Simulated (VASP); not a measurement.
# ZnSe (F-43m) in VASP: vibrations by perturbation theory with PBE

Aim: the vibrations by perturbation theory of ZnSe with PBE.

All numbers are computed with VASP 6.6.1; they aren't measurements. Logs are shortened: lines on timing, memory, paths and dates and some standing lists are left out, and cuts for length are marked.

**1. The cell of the first run**

It takes space group F-43m (No. 216, cubic). The conventional cell has a = 5.733 Å, b = 5.733 Å, c = 5.733 Å, α = 90.00°, β = 90.00°, γ = 90.00°. Zn (site symmetry -43m) has 4 Se at 2.48 Å within 3.3 Å. Within 3.3 Å of Se (site symmetry -43m) lie 4 Zn at 2.48 Å.

**2. Vibrations by perturbation theory, PBE**

The input, INCAR:

```
SYSTEM = ZnSe
ALGO = Normal
EDIFF = 1E-8
ENCUT = 500
GGA = PE
GGA_COMPAT = .False.
IBRION = 8
ISIF = 2
ISMEAR = 0
LASPH = .True.
LCHARG = .False.
LEPSILON = .True.
LREAL = .False.
LWAVE = .False.
NELM = 120
NSW = 1
PREC = Accurate
SIGMA = 0.01
```

The input, KPOINTS:

```
k-points
0
Gamma
  8 8 8
  0 0 0
```

The input, POSCAR:

```
ZnSe
1.0
    0.0000000000      2.8664359634      2.8664359634
    2.8664359634      0.0000000000      2.8664359634
    2.8664359634      2.8664359634      0.0000000000
Zn Se
1 1
Direct
    0.0000000000      0.0000000000      0.0000000000
    0.2500000000      0.2500000000      0.2500000000
```

Potentials or basis: VASP PAW PBE potentials, release 64 (Zn, Se).

The run is started by

```sh
$ cat potpaw_PBE.64/Zn/POTCAR potpaw_PBE.64/Se/POTCAR > POTCAR
$ mpirun -np 1 vasp_std > vasp.out
```

OUTCAR:

```text
SYSTEM = ZnSe
   EDIFF = 1E-8
   ENCUT = 500
   GGA = PE
   IBRION = 8
   ISIF = 2
   ISMEAR = 0
   LASPH = .True.
   LEPSILON = .True.
   LREAL = .False.
   NELM = 120
   NSW = 1
   PREC = Accurate

 ion  position               nearest neighbor table
   1  0.000  0.000  0.000-   2 2.48   2 2.48   2 2.48   2 2.48
   2  0.250  0.250  0.250-   1 2.48   1 2.48   1 2.48   1 2.48

  LATTYP: Found a face centered cubic cell.
 ALAT       =     5.7328719268

  Lattice vectors:

 A1 = (   0.0000000000,   2.8664359634,   2.8664359634)
 A2 = (   2.8664359634,   0.0000000000,   2.8664359634)
 A3 = (   2.8664359634,   2.8664359634,   0.0000000000)

Analysis of symmetry for initial positions (statically):
=====================================================================
 Subroutine PRICEL returns:
 Original cell was already a primitive cell.

 Routine SETGRP: Setting up the symmetry group for a
 face centered cubic supercell.

 Subroutine GETGRP returns: Found 24 space group operations
 (whereof 24 operations were pure point group operations)
 out of a pool of 48 trial point group operations.

The static configuration has the point symmetry T_d .

Analysis of symmetry for dynamics (positions and initial velocities):
=====================================================================
 Subroutine PRICEL returns:
 Original cell was already a primitive cell.

 Routine SETGRP: Setting up the symmetry group for a
 face centered cubic supercell.

 Subroutine GETGRP returns: Found 24 space group operations
 (whereof 24 operations were pure point group operations)
 out of a pool of 48 trial point group operations.

The dynamic configuration has the point symmetry T_d .

 Subroutine INISYM returns: Found 24 space group operations
 (whereof 24 operations are pure point group operations),
 and found     1 'primitive' translations

----------------------------------------------------------------------------------------

                                     Primitive cell

  volume of cell :      47.1039

  direct lattice vectors                    reciprocal lattice vectors
     0.000000000  2.866435963  2.866435963    -0.174432643  0.174432643  0.174432643
     2.866435963  0.000000000  2.866435963     0.174432643 -0.174432643  0.174432643
     2.866435963  2.866435963  0.000000000     0.174432643  0.174432643 -0.174432643

  length of vectors
     4.053752615  4.053752615  4.053752615     0.302126200  0.302126200  0.302126200

  position of ions in fractional coordinates (direct lattice)
     0.000000000  0.000000000  0.000000000
     0.250000000  0.250000000  0.250000000

  ion indices of the primitive-cell ions
   primitive index   ion index
                 1           1
                 2           2

----------------------------------------------------------------------------------------

 KPOINTS: k-points

Automatic generation of k-mesh.
 Grid dimensions read from file:
 generate k-points for:    8    8    8

 Generating k-lattice:

  Cartesian coordinates                     Fractional coordinates (reciprocal lattice)
    -0.021804080  0.021804080  0.021804080     0.125000000  0.000000000  0.000000000
     0.021804080 -0.021804080  0.021804080     0.000000000  0.125000000  0.000000000
     0.021804080  0.021804080 -0.021804080     0.000000000  0.000000000  0.125000000

  Length of vectors
     0.037765775  0.037765775  0.037765775

  Shift w.r.t. Gamma in fractional coordinates (k-lattice)
     0.000000000  0.000000000  0.000000000

 Subroutine IBZKPT returns following result:
 ===========================================

 Found     29 irreducible k-points:

 Following reciprocal coordinates:
[... 490 lines left out ...]
  energy-cutoff  :      500.00
  volume of cell :       47.10
      direct lattice vectors                 reciprocal lattice vectors
     0.000000000  2.866435963  2.866435963    -0.174432643  0.174432643  0.174432643
     2.866435963  0.000000000  2.866435963     0.174432643 -0.174432643  0.174432643
     2.866435963  2.866435963  0.000000000     0.174432643  0.174432643 -0.174432643

 POSITION                                       TOTAL-FORCE (eV/Angst)
 -----------------------------------------------------------------------------------
      0.00000      0.00000      0.00000        -0.000000     -0.000000     -0.000000
      1.43322      1.43322      1.43322         0.000000      0.000000      0.000000
 -----------------------------------------------------------------------------------
    total drift:                               -0.000000     -0.000000     -0.000001

  FREE ENERGIE OF THE ION-ELECTRON SYSTEM (eV)
  ---------------------------------------------------
  free  energy   TOTEN  =        -6.0323316543 eV

  energy  without entropy=       -6.0323316543  energy(sigma->0) =       -6.03233165

 HEAD OF MICROSCOPIC STATIC DIELECTRIC TENSOR (INDEPENDENT PARTICLE, excluding Hartree and local field effects)
 ------------------------------------------------------
           8.425716    -0.000000     0.000000
          -0.000000     8.425716    -0.000000
           0.000000     0.000000     8.425716
 ------------------------------------------------------

 Free energy of the ion-electron system (eV)
  ---------------------------------------------------
  ---------------------------------------------------
  free energy    TOTEN  =        -0.99559722 eV

  energy without entropy =       -0.99559722

------------------------ aborting loop because EDIFF is reached ----------------------------------------

--------------------------------------- Ionic step        2  -------------------------------------------

------------------------ aborting loop because EDIFF is reached ----------------------------------------

--------------------------------------- Ionic step        3  -------------------------------------------

------------------------ aborting loop because EDIFF is reached ----------------------------------------

 PIEZOELECTRIC TENSOR FIELD DIRECTION 3  (e Angst)
 -----------------------------------------------------------------------------
    -0.00050 -2.14264  0.00000           (  0.00000  0.03575  0.00000)
    -2.14264 -0.00050  0.00000           (  0.03575  0.00000  0.00000)
     0.00000  0.00000 -0.00083           (  0.00000  0.00000 -0.00000)

 PIEZOELECTRIC TENSOR FIELD DIRECTION 3  (C/m^2)
 -----------------------------------------------------------------------------
    -0.00017 -0.72879  0.00000
    -0.72879 -0.00017  0.00000
     0.00000  0.00000 -0.00028

--------------------------------------- Ionic step        4  -------------------------------------------

------------------------ aborting loop because EDIFF is reached ----------------------------------------

[... ionic steps 5 to 6 ...]

--------------------------------------- Ionic step        7  -------------------------------------------

 Free energy of the ion-electron system (eV)
  ---------------------------------------------------
  ---------------------------------------------------
  free energy    TOTEN  =        -0.08273339 eV

  energy without entropy =       -0.08273339

------------------------ aborting loop because EDIFF is reached ----------------------------------------

 INTERNAL STRAIN TENSOR  FOR ION    2  DIRECTION 1   (eV/Angst):
 -----------------------------------------------------------------------------
     0.01013  0.00000  0.00000
     0.00000  0.00026 -4.51943
     0.00000 -4.51943  0.00026

 MACROSCOPIC STATIC DIELECTRIC TENSOR (including local field effects in DFT)
 ------------------------------------------------------
           8.055246    -0.000000     0.000000
           0.000000     8.055246    -0.000000
           0.000000    -0.000000     8.055246
 ------------------------------------------------------

 PIEZOELECTRIC TENSOR (including local field effects)  for field in x, y, z        (e  Angst)
          XX          YY          ZZ          XY          YZ          ZX
  --------------------------------------------------------------------------------
  x     0.00000    -0.00000     0.00000     0.00000    -2.15804    -0.00000
  y     0.00000    -0.00000     0.00000     0.00000    -0.00000    -2.15804
  z    -0.00000    -0.00000    -0.00000    -2.15804     0.00000     0.00000

 PIEZOELECTRIC TENSOR (including local field effects)  for field in x, y, z        (C/m^2)
          XX          YY          ZZ          XY          YZ          ZX
  --------------------------------------------------------------------------------
  x     0.00000    -0.00000     0.00000     0.00000    -0.73403    -0.00000
  y     0.00000    -0.00000     0.00000     0.00000    -0.00000    -0.73403
  z    -0.00000    -0.00000    -0.00000    -0.73403     0.00000     0.00000

 BORN EFFECTIVE CHARGES (including local field effects) (in |e|, cummulative output)
 ---------------------------------------------------------------------------------
 ion    1
    1     2.14292     0.00000     0.00000
    2     0.00000     2.14292    -0.00000
    3    -0.00000    -0.00000     2.14292
 ion    2
    1    -2.14292    -0.00000    -0.00000
    2     0.00000    -2.14292     0.00000
    3     0.00000     0.00000    -2.14292

 INTERNAL STRAIN TENSOR FOR ION    2 for displacements in x,y,z  (eV/Angst):
          X           Y           Z          XY          YZ          ZX
  --------------------------------------------------------------------------------
  x     0.00000     0.00000     0.00000     0.00000    -4.51943     0.00000
  y     0.00000    -0.00000     0.00000     0.00000     0.00000    -4.51943
  z     0.00000     0.00000     0.00000    -4.51943     0.00000     0.00000

 SECOND DERIVATIVES (NOT SYMMETRIZED)
 ------------------------------------
               1X          1Y          1Z          2X          2Y          2Z
  1X    -5.107055    0.000000    0.000000    5.107055    0.000000    0.000000
  1Y     0.000000   -5.107055    0.000000    0.000000    5.107055    0.000000
  1Z     0.000000    0.000000   -5.107055    0.000000    0.000000    5.107055
  2X     5.070702    0.000000    0.000000   -5.070702    0.000000    0.000000
  2Y     0.000000    5.070702    0.000000    0.000000   -5.070702    0.000000
  2Z     0.000000    0.000000    5.070702    0.000000    0.000000   -5.070702

 Eigenvectors and eigenvalues of the dynamical matrix
 ----------------------------------------------------

   1 f  =    5.897725 THz    37.056498 2PiTHz  196.726927 cm-1    24.391019 meV
             X         Y         Z           dx          dy          dz
      0.000000  0.000000  0.000000     0.740792    0.000000   -0.000000
      1.433218  1.433218  1.433218    -0.671734   -0.000000   -0.000000
[... 21 lines left out ...]
   6 f/i=    0.010483 THz     0.065864 2PiTHz    0.349661 cm-1     0.043352 meV
             X         Y         Z           dx          dy          dz
      0.000000  0.000000  0.000000     0.078934    0.502983    0.438183
      1.433218  1.433218  1.433218     0.087049    0.554692    0.483231

--------------------------------------------------------------------------------------------------------

 MACROSCOPIC STATIC DIELECTRIC TENSOR IONIC CONTRIBUTION
 ------------------------------------------------------
           3.466547     0.000000     0.000000
           0.000000     3.466547    -0.000000
           0.000000    -0.000000     3.466547
 ------------------------------------------------------

 ELASTIC MODULI CONTR FROM IONIC RELAXATION (kBar)
 Direction    XX          YY          ZZ          XY          YZ          ZX
 --------------------------------------------------------------------------------
 XX          -0.0000     -0.0000     -0.0000      0.0000      0.0000      0.0000
 YY          -0.0000     -0.0000      0.0000      0.0000      0.0000     -0.0000
 ZZ          -0.0000      0.0000     -0.0000      0.0000      0.0000      0.0000
 XY           0.0000      0.0000      0.0000   -136.8429      0.0000      0.0000
 YZ           0.0000      0.0000      0.0000      0.0000   -136.8429      0.0000
 ZX           0.0000     -0.0000      0.0000      0.0000      0.0000   -136.8429
 --------------------------------------------------------------------------------

 PIEZOELECTRIC TENSOR IONIC CONTR  for field in x, y, z        (C/m^2)
          XX          YY          ZZ          XY          YZ          ZX
  --------------------------------------------------------------------------------
  x    -0.00000    -0.00000    -0.00000     0.00000     0.64809     0.00000
  y    -0.00000     0.00000    -0.00000    -0.00000     0.00000     0.64809
  z    -0.00000    -0.00000     0.00000     0.64809    -0.00000    -0.00000
```

Run time: 7.8 min. Hardware: 1 thread of Intel Xeon 8481C, shared host; peak memory 0.3 GiB.

What came out:

* Electronic dielectric tensor (diagonal): 8.06
* Born charges (mean of the diagonal): Zn +2.14; Se -2.14 e
* Highest phonon frequency at Γ, LO-TO splitting left out: 197 cm⁻¹

Phonon frequencies in cm⁻¹ (negative: imaginary):
```csv
q point,frequencies
"(0.000, 0.000, 0.000)",0 0 0 197 197 197
```

Electronic dielectric tensor:
```
8.06 0.00 0.00
0.00 8.06 0.00
0.00 0.00 8.06
```

Born effective charge tensors (e):
atom 1, Zn
```
2.14 0.00 0.00
0.00 2.14 0.00
0.00 0.00 2.14
```
atom 2, Se
```
-2.14  0.00  0.00
 0.00 -2.14  0.00
 0.00  0.00 -2.14
```
